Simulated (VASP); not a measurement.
# TiAg in VASP: single point with PBE

Aim: the single point of TiAg with PBE.

Everything below comes from runs of VASP 6.6.1. Logs are shortened: lines on timing, memory, paths and dates and some standing lists are left out, and cuts for length are marked.

## Step 1: The cell of the first run

The cell holds a slab with vacuum, 8 atoms: a = 2.904 Å, b = 2.904 Å, c = 29.177 Å, α = 90.00°, β = 90.00°, γ = 90.00°.

## Step 2: Single point, PBE

The input, INCAR:

```
ALGO = Normal
DIPOL = 0.5 0.5 0.501
EDIFF = 1E-6
ENCUT = 400
GGA = PE
GGA_COMPAT = F
IDIPOL = 3
ISIF = 2
ISMEAR = -1
LASPH = T
LCHARG = T
LDIPOL = T
LELF = T
LREAL = F
LVACPOTAV = T
LVHAR = T
LWAVE = F
NBANDS = 56
NELM = 120
NELMDL = -8
PREC = Accurate
SIGMA = 0.05
```

The input, KPOINTS:

```
k-points
0
Gamma
  9 9 1
```

The input, POSCAR:

```
TiAg
1.0
    2.9038121900      0.0000000000      0.0000000000
    0.0000000000      2.9038121900      0.0000000000
    0.0000000000      0.0000000000     29.1774205894
Ag Ti
4 4
Direct
    0.0000000000      0.5000000000      0.2570480820
    0.5000000000      0.0000000000      0.3277060558
    0.0000000000      0.5000000000      0.5357808406
    0.5000000000      0.0000000000      0.6064388145
    0.0000000000      0.5000000000      0.3992677371
    0.5000000000      0.0000000000      0.4642191594
    0.0000000000      0.5000000000      0.6780004957
    0.5000000000      0.0000000000      0.7429519180
```

Potentials or basis: VASP PAW PBE potentials, release 64 (Ag, Ti_sv).

Run with:

```sh
$ cat potpaw_PBE.64/Ag/POTCAR potpaw_PBE.64/Ti_sv/POTCAR > POTCAR
$ mpirun -np 1 vasp_std > vasp.out
```

OUTCAR:

```text
EDIFF = 1E-6
   ENCUT = 400
   GGA = PE
   ISIF = 2
   ISMEAR = -1
   LASPH = T
   LREAL = F
   NELM = 120
   NELMDL = -8
   PREC = Accurate

 ion  position               nearest neighbor table
   1  0.000  0.500  0.257-   2 2.91   2 2.91   2 2.91   2 2.91
   2  0.500  0.000  0.328-   1 2.91   1 2.91   1 2.91   1 2.91   5 2.93   5 2.93   5 2.93   5 2.93

   3  0.000  0.500  0.536-   4 2.91   4 2.91   4 2.91   4 2.91   6 2.93   6 2.93   6 2.93   6 2.93

   4  0.500  0.000  0.606-   3 2.91   3 2.91   3 2.91   3 2.91   7 2.93   7 2.93   7 2.93   7 2.93

   5  0.000  0.500  0.399-   6 2.79   6 2.79   6 2.79   6 2.79   2 2.93   2 2.93   2 2.93   2 2.93

   6  0.500  0.000  0.464-   5 2.79   5 2.79   5 2.79   5 2.79   3 2.93   3 2.93   3 2.93   3 2.93

   7  0.000  0.500  0.678-   8 2.79   8 2.79   8 2.79   8 2.79   4 2.93   4 2.93   4 2.93   4 2.93

   8  0.500  0.000  0.743-   7 2.79   7 2.79   7 2.79   7 2.79

  LATTYP: Found a simple tetragonal cell.
 ALAT       =     2.9038121900
 C/A-ratio  =    10.0479709707

  Lattice vectors:

 A1 = (   2.9038121900,   0.0000000000,   0.0000000000)
 A2 = (   0.0000000000,   2.9038121900,   0.0000000000)
 A3 = (   0.0000000000,   0.0000000000,  29.1774205894)

Analysis of symmetry for initial positions (statically):
=====================================================================
 Subroutine PRICEL returns:
 Original cell was already a primitive cell.

 Routine SETGRP: Setting up the symmetry group for a
 simple tetragonal supercell.

 Subroutine GETGRP returns: Found  8 space group operations
 (whereof  4 operations were pure point group operations)
 out of a pool of 16 trial point group operations.

The static configuration has the point symmetry C_2v.
 The point group associated with its full space group is C_4v.

Analysis of symmetry for dynamics (positions and initial velocities):
=====================================================================
 Subroutine PRICEL returns:
 Original cell was already a primitive cell.

 Routine SETGRP: Setting up the symmetry group for a
 simple tetragonal supercell.

 Subroutine GETGRP returns: Found  8 space group operations
 (whereof  4 operations were pure point group operations)
 out of a pool of 16 trial point group operations.

The dynamic configuration has the point symmetry C_2v.
 The point group associated with its full space group is C_4v.

 Subroutine INISYM returns: Found  8 space group operations
 (whereof  4 operations are pure point group operations),
 and found     1 'primitive' translations

----------------------------------------------------------------------------------------

                                     Primitive cell

  volume of cell :     246.0277

  direct lattice vectors                    reciprocal lattice vectors
     2.903812190  0.000000000  0.000000000     0.344374889  0.000000000  0.000000000
     0.000000000  2.903812190  0.000000000     0.000000000  0.344374889  0.000000000
     0.000000000  0.000000000 29.177420589     0.000000000  0.000000000  0.034273078

  length of vectors
     2.903812190  2.903812190 29.177420589     0.344374889  0.344374889  0.034273078

  position of ions in fractional coordinates (direct lattice)
     0.000000000  0.500000000  0.257048082
     0.500000000  0.000000000  0.327706056
     0.000000000  0.500000000  0.535780841
     0.500000000  0.000000000  0.606438815
     0.000000000  0.500000000  0.399267737
     0.500000000  0.000000000  0.464219159
     0.000000000  0.500000000  0.678000496
     0.500000000  0.000000000  0.742951918

  ion indices of the primitive-cell ions
   primitive index   ion index
                 1           1
                 2           2
                 3           3
                 4           4
                 5           5
                 6           6
                 7           7
                 8           8

----------------------------------------------------------------------------------------

 KPOINTS: k-points

Automatic generation of k-mesh.
 Grid dimensions read from file:
 generate k-points for:    9    9    1

 Generating k-lattice:

  Cartesian coordinates                     Fractional coordinates (reciprocal lattice)
     0.038263877  0.000000000  0.000000000     0.111111111  0.000000000  0.000000000
     0.000000000  0.038263877  0.000000000     0.000000000  0.111111111  0.000000000
     0.000000000  0.000000000  0.034273078     0.000000000  0.000000000  1.000000000

  Length of vectors
     0.038263877  0.038263877  0.034273078

  Shift w.r.t. Gamma in fractional coordinates (k-lattice)
     0.000000000  0.000000000  0.000000000

 Subroutine IBZKPT returns following result:
 ===========================================

 Found     15 irreducible k-points:

 Following reciprocal coordinates:
            Coordinates               Weight
  0.000000  0.000000  0.000000      1.000000
  0.111111  0.000000  0.000000      4.000000
  0.222222  0.000000  0.000000      4.000000
  0.333333  0.000000  0.000000      4.000000
  0.444444  0.000000  0.000000      4.000000
  0.111111  0.111111  0.000000      4.000000
  0.222222  0.111111  0.000000      8.000000
  0.333333  0.111111  0.000000      8.000000
  0.444444  0.111111  0.000000      8.000000
  0.222222  0.222222  0.000000      4.000000
  0.333333  0.222222  0.000000      8.000000
  0.444444  0.222222  0.000000      8.000000
  0.333333  0.333333  0.000000      4.000000
  0.444444  0.333333  0.000000      8.000000
  0.444444  0.444444  0.000000      4.000000
   k-points           NKPTS =     15   k-points in BZ     NKDIM =     15   number of bands    NBANDS=     56
   number of dos      NEDOS =    301   number of ions     NIONS =      8
   total plane-waves  NPLWV =  76800
   dimension x,y,z NGX =    20 NGY =   20 NGZ =  192
   dimension x,y,z NGXF=    40 NGYF=   40 NGZF=  384
   ions per type =               4   4
   NGX,Y,Z   is equivalent  to a cutoff of  11.45, 11.45, 10.94 a.u.
   NGXF,Y,Z  is equivalent  to a cutoff of  22.90, 22.90, 21.88 a.u.
 SYSTEM =  unknown system
   PREC   = accura    normal or accurate (medium, high low for compatibility)
   ISTART =      0    job   : 0-new  1-cont  2-samecut
   ICHARG =      2    charge: 1-file 2-atom 10-const
   ISPIN  =      1    spin polarized calculation?
   LNONCOLLINEAR =      F non collinear calculations
   LSORBIT =      F    spin-orbit coupling
   LASPH  =      T    aspherical Exc in radial PAW
   ENCUT  =  400.0 eV  29.40 Ry    5.42 a.u.   4.74  4.74 47.58*2*pi/ulx,y,z
   NELM   =    120;   NELMIN=  2; NELMDL= -8     # of ELM steps
   EDIFF  = 0.1E-05   stopping-criterion for ELM
   LREAL  =      F    real-space projection
   EDIFFG = 0.1E-04   stopping-criterion for IOM
   NSW    =      0    number of steps for IOM
   IBRION =     -1    ionic relax: 0-MD 1-quasi-New 2-CG
   NFREE  =      0    steps in history (QN), initial steepest desc. (CG)
   ISIF   =      2    stress and relaxation
   ISYM   =      2    0-nonsym 1-usesym 2-fastsym
   POTIM  = 0.5000    time-step for ionic-motion
   TEBEG  =    0.0;   TEEND  =   0.0 temperature during run
   PSTRESS=    0.0 pullay stress
   NELECT =      92.0000    total number of electrons
   NUPDOWN=      -1.0000    fix difference up-down
   EMIN   =  10.00;   EMAX   =-10.00  energy-range for DOS
   EFERMI =   0.00;   METHOD = LEGACY
   ISMEAR =    -1;   SIGMA  =   0.05  broadening in eV -4-tet -1-fermi 0-gaus
   EFERMI_NEDOS =   21; number of points for ismear=-14 and -15
   IALGO  =     38    algorithm
   IMIX   =      4    mixing-type and parameters
     AMIX     =   0.40;   BMIX     =  1.00
     AMIX_MAG =   1.60;   BMIX_MAG =  1.00
  volume/ion in A,a.u.               =      30.75       207.53
  Fermi-wavevector in a.u.,A,eV,Ry     =   1.179441  2.228820 18.926799  1.391080
  Thomas-Fermi vector in A             =   2.315752
   LORBIT       =      0    0 simple, 1 ext, 2 COOP (PROOUT), +10 PAW based schemes
   GGA     = PE    functional components
   LHFCALC =     F    Hartree Fock is set to
   AEXX    =    0.0000 exact exchange contribution
   IVDW    =     0    specifies the selected vdW correction
   LEPSILON=     F    determine dielectric tensor
   LRPA    =     F    only Hartree local field effects (RPA)
 non-spin polarized calculation
  energy-cutoff  :      400.00
  volume of cell :      246.03
 maximum number of plane-waves:      4499
 NGX is ok and might be reduce to    20
   NGX =  9   NGY =  9   NGZ = 95

 dipolmoment           0.000000      0.000000      0.009598 electrons x Angstroem

 number of electron      92.0000048 magnetization

 dipolmoment           0.000000      0.000000     -0.025910 electrons x Angstroem

 Free energy of the ion-electron system (eV)
  ---------------------------------------------------
  ext. energy  EPLUGINS =         0.00000000
  ---------------------------------------------------
  free energy    TOTEN  =       -41.36233238 eV

  energy without entropy =      -41.32038946  energy(sigma->0) =      -41.34136092

 E-fermi :   2.8958     XC(G=0):  -7.2956

 val. band max:        2.8789410636   @ k =   0.2222   0.1111   0.0000
 cond. band min:       2.9123725550   @ k =   0.4444   0.0000   0.0000
 fundamental gap:      0.0334314914
 Fermi energy:         2.8957977742

 k-point     1 :       0.0000    0.0000    0.0000
  band No.  band energies     occupation
      1     -54.0496      2.00000
      2     -53.9484      2.00000
      3     -53.9218      2.00000
      4     -53.8119      2.00000
      5     -30.4597      2.00000
      6     -30.3272      2.00000
[... 48 lines left out ...]
     55       4.4719      0.00000
     56       5.2399      0.00000

 k-point     2 :       0.1111    0.0000    0.0000
  band No.  band energies     occupation
      1     -54.0411      2.00000
      2     -53.9401      2.00000
      3     -53.9206      2.00000
      4     -53.8105      2.00000
      5     -30.4535      2.00000
      6     -30.3214      2.00000
[... 760 lines left out ...]
  band No.  band energies     occupation
      1     -53.9199      2.00000
      2     -53.8926      2.00000
      3     -53.8274      2.00000
      4     -53.7734      2.00000
      5     -30.4933      2.00000
      6     -30.4904      2.00000
[... 48 lines left out ...]
     55       5.7890      0.00000
     56       6.0342      0.00000

------------------------ aborting loop because EDIFF is reached ----------------------------------------

  FORCE on cell =-STRESS in cart. coord.  units (eV):
  Direction    XX          YY          ZZ          XY          YZ          ZX
  --------------------------------------------------------------------------------------
  -------------------------------------------------------------------------------------
  Total       -1.0477345     -1.0477345      0.3010183      0.0000000      0.0000000      0.0000000
  in kB       -6.8230397     -6.8230397      1.9602867      0.0000000      0.0000000      0.0000000
  external PRESSURE =      -3.8952643 kB  Pullay stress =       0.0000000 kB

 VOLUME and BASIS-vectors are now :
 -----------------------------------------------------------------------------
  energy-cutoff  :      400.00
  volume of cell :      246.03
      direct lattice vectors                 reciprocal lattice vectors
     2.903812190  0.000000000  0.000000000     0.344374889  0.000000000  0.000000000
     0.000000000  2.903812190  0.000000000     0.000000000  0.344374889  0.000000000
     0.000000000  0.000000000 29.177420589     0.000000000  0.000000000  0.034273078

 POSITION                                       TOTAL-FORCE (eV/Angst)
 -----------------------------------------------------------------------------------
      0.00000      1.45191      7.50000         0.000000      0.000000     -0.112408
      1.45191      0.00000      9.56162         0.000000      0.000000     -0.081995
      0.00000      1.45191     15.63270         0.000000      0.000000     -0.109061
      1.45191      0.00000     17.69432         0.000000      0.000000      0.089910
      0.00000      1.45191     11.64960         0.000000      0.000000      0.192079
      1.45191      0.00000     13.54472         0.000000      0.000000     -0.112876
      0.00000      1.45191     19.78231         0.000000      0.000000      0.536686
      1.45191      0.00000     21.67742         0.000000      0.000000     -0.402334
 -----------------------------------------------------------------------------------
    total drift:                               -0.000000     -0.000000      0.001758

  FREE ENERGIE OF THE ION-ELECTRON SYSTEM (eV)
  ---------------------------------------------------
  free  energy   TOTEN  =       -41.3623323753 eV

  energy  without entropy=      -41.3203894640  energy(sigma->0) =      -41.34136092

 vacuum level on the upper side and lower side of the slab         6.857         7.414
```

Run time: 6.7 min. Hardware: 1 thread of Intel Xeon 8481C, shared host; peak memory 0.32 GiB.

What came out:

```
Free energy            : -41.3623 eV
Largest force          : 0.537 eV/Å
Band gap on the k mesh : zero (bands 46 and 47 overlap by 0.92 eV)
```

Forces on the atoms (eV/Å):
```
Ag   0.000  0.000 -0.112
Ag   0.000  0.000 -0.082
Ag   0.000  0.000 -0.109
Ag   0.000  0.000  0.090
Ti   0.000  0.000  0.192
Ti   0.000  0.000 -0.113
Ti   0.000  0.000  0.537
Ti   0.000  0.000 -0.402
```

The gap in the log of VASP goes by the Fermi energy; the results here count the filled bands.